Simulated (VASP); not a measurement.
# Mn (R-3m) in VASP: notebook

Runs on Mn. Level: PBEsol. Tasks: single point.

All numbers are computed with VASP 6.6.1; they aren't measurements. Logs are shortened: lines on timing, memory, paths and dates and some standing lists are left out, and cuts for length are marked.

### 1 The cell of the first run

It takes space group R-3m (No. 166, trigonal). The conventional cell has a = 2.457 Å, b = 2.457 Å, c = 17.797 Å, α = 90.00°, β = 90.00°, γ = 120.00°. Within 3.2 Å of Mn (site symmetry -3m) lie 12 Mn at 2.43 to 2.46 Å. Within 3.2 Å of Mn (site symmetry 3m) lie 12 Mn at 2.43 to 2.46 Å.

### 2 Single point, PBEsol, collinear spin, ferromagnetic start

The input, INCAR:

```
SYSTEM = Mn
ALGO = Normal
EDIFF = 1E-6
ENCUT = 520
GGA = PS
ISIF = 2
ISMEAR = 0
ISPIN = 2
LASPH = .TRUE.
LCHARG = .FALSE.
LMAXMIX = 4
LORBIT = 11
LREAL = .FALSE.
LWAVE = .FALSE.
MAGMOM = 3.69 3.7 3.7
NBANDS = 30
NELM = 150
PREC = Accurate
SIGMA = 0.1
```

The input, KPOINTS:

```
k-points
0
G
  9 9 9
  0 0 0
```

The input, POSCAR:

```
Mn
1.0
    1.2282722888      0.7091433366      5.9322140235
   -1.2282722888      0.7091433366      5.9322140235
    0.0000000000     -1.4182866731      5.9322140235
Mn
3
Direct
    0.0000000000      0.0000000000      0.0000000000
    0.2221928487      0.2221928487      0.2221928487
    0.7778071513      0.7778071513      0.7778071513
```

Potentials or basis: VASP PAW PBE potentials, release 64 (Mn_pv).

The run is started by

```bash
$ cat potpaw_PBE.64/Mn_pv/POTCAR > POTCAR
$ mpirun -np 1 vasp_std > vasp.out
```

OUTCAR:

```text
SYSTEM = Mn
   EDIFF = 1E-6
   ENCUT = 520
   GGA = PS
   ISIF = 2
   ISMEAR = 0
   ISPIN = 2
   LASPH = .TRUE.
   LORBIT = 11
   LREAL = .FALSE.
   NELM = 150
   PREC = Accurate

 ion  position               nearest neighbor table
   1  0.000  0.000  0.000-   3 2.43   2 2.43   3 2.43   3 2.43   2 2.43   2 2.43
   2  0.222  0.222  0.222-   3 2.43   3 2.43   3 2.43   1 2.43   1 2.43   1 2.43
   3  0.778  0.778  0.778-   2 2.43   2 2.43   2 2.43   1 2.43   1 2.43   1 2.43

  LATTYP: Found a trigonal (rhomboedric) cell.
 ALAT       =     6.0994016352
 COS(alpha) =     0.9188955209

  Lattice vectors:

 A1 = (   1.2282722888,   0.7091433366,   5.9322140235)
 A2 = (  -1.2282722888,   0.7091433366,   5.9322140235)
 A3 = (   0.0000000000,  -1.4182866731,   5.9322140235)

Analysis of symmetry for initial positions (statically):
=====================================================================
 Subroutine PRICEL returns:
 Original cell was already a primitive cell.

 Routine SETGRP: Setting up the symmetry group for a
 trigonal (rhombohedral) supercell.

 Subroutine GETGRP returns: Found 12 space group operations
 (whereof 12 operations were pure point group operations)
 out of a pool of 12 trial point group operations.

The static configuration has the point symmetry D_3d.

Analysis of symmetry for dynamics (positions and initial velocities):
=====================================================================
 Subroutine PRICEL returns:
 Original cell was already a primitive cell.

 Routine SETGRP: Setting up the symmetry group for a
 trigonal (rhombohedral) supercell.

 Subroutine GETGRP returns: Found 12 space group operations
 (whereof 12 operations were pure point group operations)
 out of a pool of 12 trial point group operations.

The dynamic configuration has the point symmetry D_3d.

Analysis of structural, dynamic, and magnetic symmetry:
=====================================================================
 Subroutine PRICEL returns:
 Original cell was already a primitive cell.

 Routine SETGRP: Setting up the symmetry group for a
 trigonal (rhombohedral) supercell.

 Subroutine GETGRP returns: Found 12 space group operations
 (whereof 12 operations were pure point group operations)
 out of a pool of 12 trial point group operations.

The overall configuration has the point symmetry D_3d.

 Subroutine INISYM returns: Found 12 space group operations
 (whereof 12 operations are pure point group operations),
 and found     1 'primitive' translations

----------------------------------------------------------------------------------------

                                     Primitive cell

  volume of cell :      31.0025

  direct lattice vectors                    reciprocal lattice vectors
     1.228272289  0.709143337  5.932214024     0.407075861  0.235025358  0.056190375
    -1.228272289  0.709143337  5.932214024    -0.407075861  0.235025358  0.056190375
     0.000000000 -1.418286673  5.932214024     0.000000000 -0.470050716  0.056190375

  length of vectors
     6.099401635  6.099401635  6.099401635     0.473397332  0.473397332  0.473397332

  position of ions in fractional coordinates (direct lattice)
     0.000000000  0.000000000  0.000000000
     0.222192849  0.222192849  0.222192849
     0.777807151  0.777807151  0.777807151

  ion indices of the primitive-cell ions
   primitive index   ion index
                 1           1
                 2           2
                 3           3

----------------------------------------------------------------------------------------

 KPOINTS: k-points

Automatic generation of k-mesh.
 Grid dimensions read from file:
 generate k-points for:    9    9    9

 Generating k-lattice:

  Cartesian coordinates                     Fractional coordinates (reciprocal lattice)
     0.045230651  0.026113929  0.006243375     0.111111111  0.000000000 -0.000000000
    -0.045230651  0.026113929  0.006243375     0.000000000  0.111111111 -0.000000000
     0.000000000 -0.052227857  0.006243375     0.000000000  0.000000000  0.111111111

  Length of vectors
     0.052599704  0.052599704  0.052599704

  Shift w.r.t. Gamma in fractional coordinates (k-lattice)
     0.000000000  0.000000000  0.000000000

 Subroutine IBZKPT returns following result:
 ===========================================

 Found     85 irreducible k-points:

 Following reciprocal coordinates:
            Coordinates               Weight
  0.000000  0.000000  0.000000      1.000000
  0.111111  0.000000 -0.000000      6.000000
  0.222222  0.000000 -0.000000      6.000000
  0.333333 -0.000000  0.000000      6.000000
  0.444444  0.000000 -0.000000      6.000000
  0.111111  0.111111 -0.000000      6.000000
[... 16 lines left out ...]
 -0.333333  0.333333  0.000000      6.000000
  0.444444  0.444444 -0.000000      6.000000
 [... further k-points ...]
   k-points           NKPTS =     85   k-points in BZ     NKDIM =     85   number of bands    NBANDS=     30
   number of dos      NEDOS =    301   number of ions     NIONS =      3
   total plane-waves  NPLWV = 110592
   dimension x,y,z NGX =    48 NGY =   48 NGZ =   48
   dimension x,y,z NGXF=    96 NGYF=   96 NGZF=   96
   ions per type =               3
   NGX,Y,Z   is equivalent  to a cutoff of  13.08, 13.08, 13.08 a.u.
   NGXF,Y,Z  is equivalent  to a cutoff of  26.17, 26.17, 26.17 a.u.
 SYSTEM =  Mn
   PREC   = accura    normal or accurate (medium, high low for compatibility)
   ISTART =      0    job   : 0-new  1-cont  2-samecut
   ICHARG =      2    charge: 1-file 2-atom 10-const
   ISPIN  =      2    spin polarized calculation?
   LNONCOLLINEAR =      F non collinear calculations
   LSORBIT =      F    spin-orbit coupling
   LASPH  =      T    aspherical Exc in radial PAW
   ENCUT  =  520.0 eV  38.22 Ry    6.18 a.u.  11.34 11.34 11.34*2*pi/ulx,y,z
   NELM   =    150;   NELMIN=  2; NELMDL= -5     # of ELM steps
   EDIFF  = 0.1E-05   stopping-criterion for ELM
   LREAL  =      F    real-space projection
   EDIFFG = 0.1E-04   stopping-criterion for IOM
   NSW    =      0    number of steps for IOM
   IBRION =     -1    ionic relax: 0-MD 1-quasi-New 2-CG
   NFREE  =      0    steps in history (QN), initial steepest desc. (CG)
   ISIF   =      2    stress and relaxation
   ISYM   =      2    0-nonsym 1-usesym 2-fastsym
   POTIM  = 0.5000    time-step for ionic-motion
   TEBEG  =    0.0;   TEEND  =   0.0 temperature during run
   PSTRESS=    0.0 pullay stress
   NELECT =      39.0000    total number of electrons
   NUPDOWN=      -1.0000    fix difference up-down
   EMIN   =  10.00;   EMAX   =-10.00  energy-range for DOS
   EFERMI =   0.00;   METHOD = LEGACY
   ISMEAR =     0;   SIGMA  =   0.10  broadening in eV -4-tet -1-fermi 0-gaus
   EFERMI_NEDOS =   21; number of points for ismear=-14 and -15
   IALGO  =     38    algorithm
   IMIX   =      4    mixing-type and parameters
     AMIX     =   0.40;   BMIX     =  1.00
     AMIX_MAG =   1.60;   BMIX_MAG =  1.00
  volume/ion in A,a.u.               =      10.33        69.74
  Fermi-wavevector in a.u.,A,eV,Ry     =   1.767248  3.339614 42.493237  3.123165
  Thomas-Fermi vector in A             =   2.834671
   LORBIT       =     11    0 simple, 1 ext, 2 COOP (PROOUT), +10 PAW based schemes
   GGA     = PS    functional components
   LHFCALC =     F    Hartree Fock is set to
   AEXX    =    0.0000 exact exchange contribution
   IVDW    =     0    specifies the selected vdW correction
   LEPSILON=     F    determine dielectric tensor
   LRPA    =     F    only Hartree local field effects (RPA)
 spin polarized calculation
 Gauss-broadening in eV      SIGMA  =   0.10
  energy-cutoff  :      520.00
  volume of cell :       31.00
 maximum number of plane-waves:       854
 NGX is ok and might be reduce to    48
   NGX = 23   NGY = 23   NGZ = 23

 number of electron      39.0000001 magnetization       0.0003787

 number of electron      39.0000001 magnetization      -0.0002519

 Free energy of the ion-electron system (eV)
  ---------------------------------------------------
  ext. energy  EPLUGINS =         0.00000000
  ---------------------------------------------------
  free energy    TOTEN  =       -29.10235034 eV

  energy without entropy =      -29.08078776  energy(sigma->0) =      -29.09156905

 E-fermi :  10.8039     XC(G=0): -14.4293

 val. band max:       10.8004740737   @ k =  -0.3333   0.2222   0.1111
 cond. band min:      10.8051759415   @ k =   0.2222   0.1111   0.0000
 fundamental gap:      0.0047018677
 Fermi energy:        10.8038838323

 spin component 1

 k-point     1 :       0.0000    0.0000    0.0000
  band No.  band energies     occupation
      1     -37.2434      1.00000
      2     -37.2179      1.00000
      3     -36.6792      1.00000
      4     -36.6792      1.00000
      5     -36.6412      1.00000
      6     -36.6412      1.00000
[... 22 lines left out ...]
     29      24.7328      0.00000
     30      31.6695      0.00000
[... 728 lines left out ...]
  band No.  band energies     occupation
      1     -37.4057      1.00000
      2     -37.3037      1.00000
      3     -37.2379      1.00000
      4     -36.9932      1.00000
      5     -36.8772      1.00000
      6     -36.7830      1.00000
[... 22 lines left out ...]
     29      21.8015      0.00000
     30      24.5883      0.00000

 [... further k-points ...]

 spin component 2

 k-point     1 :       0.0000    0.0000    0.0000
  band No.  band energies     occupation
      1     -37.2434      1.00000
      2     -37.2180      1.00000
      3     -36.6793      1.00000
      4     -36.6793      1.00000
      5     -36.6413      1.00000
      6     -36.6413      1.00000
[... 22 lines left out ...]
     29      24.7327      0.00000
     30      31.6694      0.00000
[... 728 lines left out ...]
  band No.  band energies     occupation
      1     -37.4057      1.00000
      2     -37.3038      1.00000
      3     -37.2380      1.00000
      4     -36.9932      1.00000
      5     -36.8773      1.00000
      6     -36.7831      1.00000
[... 22 lines left out ...]
     29      21.8014      0.00000
     30      24.5883      0.00000

 [... further k-points ...]
[... 5 lines left out ...]
  --------------------------------------------------------------------------------------
  -------------------------------------------------------------------------------------
  Total       -0.0137843     -0.0137843     -0.0487163      0.0000000     -0.0000000      0.0000000
  in kB       -0.7123600     -0.7123600     -2.5176074      0.0000000     -0.0000000      0.0000000
  external PRESSURE =      -1.3141091 kB  Pullay stress =       0.0000000 kB

 VOLUME and BASIS-vectors are now :
 -----------------------------------------------------------------------------
  energy-cutoff  :      520.00
  volume of cell :       31.00
      direct lattice vectors                 reciprocal lattice vectors
     1.228272289  0.709143337  5.932214024     0.407075861  0.235025358  0.056190375
    -1.228272289  0.709143337  5.932214024    -0.407075861  0.235025358  0.056190375
     0.000000000 -1.418286673  5.932214024     0.000000000 -0.470050716  0.056190375

 POSITION                                       TOTAL-FORCE (eV/Angst)
 -----------------------------------------------------------------------------------
      0.00000      0.00000      0.00000         0.000000     -0.000000      0.000000
      0.00000      0.00000      3.95429         0.000000      0.000000      0.000621
      0.00000      0.00000     13.84236         0.000000     -0.000000     -0.000621
 -----------------------------------------------------------------------------------
    total drift:                                0.000000     -0.000000      0.000000

  FREE ENERGIE OF THE ION-ELECTRON SYSTEM (eV)
  ---------------------------------------------------
  free  energy   TOTEN  =       -29.1023503391 eV

  energy  without entropy=      -29.0807877644  energy(sigma->0) =      -29.09156905

 total charge

# of ion       s       p       d       tot
------------------------------------------
    1        0.447   6.433   5.193  12.073
    2        0.446   6.433   5.194  12.072
    3        0.446   6.433   5.194  12.072
--------------------------------------------------
tot          1.339  19.298  15.581  36.218

 magnetization (x)

# of ion       s       p       d       tot
------------------------------------------
    1        0.000  -0.000   0.000   0.000
    2       -0.000  -0.000  -0.000  -0.000
    3       -0.000  -0.000  -0.000  -0.000
--------------------------------------------------
tot         -0.000  -0.000  -0.000  -0.000
```

It took 11 min on 1 thread of AMD EPYC 9R45 (Zen 5), shared host; peak memory 0.42 GiB.

What came out:

- Free energy: -29.1024 eV
- Pressure: -0.1 GPa
- Net moment: 0.00 μB per cell
- Valence electrons inside the program's atomic spheres: Mn 12.07

Caveat: the starting moments collapsed, and a magnetic state may lie lower; the PAW data sets were made with another functional, which shifts forces and pressure a little.

### 3 Single point, PBEsol

The input, INCAR:

```
  PREC = Accurate
  ENCUT = 520
  EDIFF = 1E-6
  ISMEAR = 0
  SIGMA = 0.1
  LREAL = False
  LASPH = True
  NELM = 100
  ALGO = Normal
  ISIF = 2
  LWAVE = False
  LCHARG = False
  GGA = PS
  NBANDS = 26
```

The input, KPOINTS:

```
Automatic mesh
0
Gamma
  21 21 21
```

The input, POSCAR:

```
Mn
1.0
    1.2268106656      0.7082994680      5.9423559562
   -1.2268106656      0.7082994680      5.9423559562
    0.0000000000     -1.4165989360      5.9423559562
Mn
3
Direct
    0.0000000000      0.0000000000      0.0000000000
    0.2221612003      0.2221612003      0.2221612003
    0.7778387997      0.7778387997      0.7778387997
```

Potentials or basis: VASP PAW PBE potentials, release 64 (Mn_pv).

The run is started by

```bash
$ cat potpaw_PBE.64/Mn_pv/POTCAR > POTCAR
$ mpirun -np 1 vasp_std > vasp.out
```

Run time: 24 min. Hardware: 1 thread of Intel Xeon Platinum 8559C (Emerald Rapids), shared host; peak memory 0.72 GiB.

It converged, with:

| Property | Result |
| --- | --- |
| Free energy | -29.1134 eV |
| Pressure | 0.0 GPa |
| Largest force | 0.007 eV/Å |

Forces on the atoms (eV/Å):
```
Mn   0.000  0.000  0.000
Mn   0.000  0.000 -0.007
Mn   0.000  0.000  0.007
```

Stress tensor (GPa, compression positive):
```
 0.04  0.00  0.00
 0.00  0.04  0.00
 0.00  0.00 -0.05
```

Levels at points of the mesh, in eV from the Fermi level:
```tsv
k point	band 16	band 17	band 18	band 19	band 20	band 21	band 22	band 23
(0.00, 0.00, 0.00)	-1.22	-1.05	-1.00	-1.00	-0.75	-0.75	0.22	0.22
```

Caveat: the PAW data sets were made with another functional, which shifts forces and pressure a little; the run has no spin polarisation. Spin polarisation is off, so any magnetic state and its effect on volume and gap are missing.

(Part 1 of 2 ends here.)
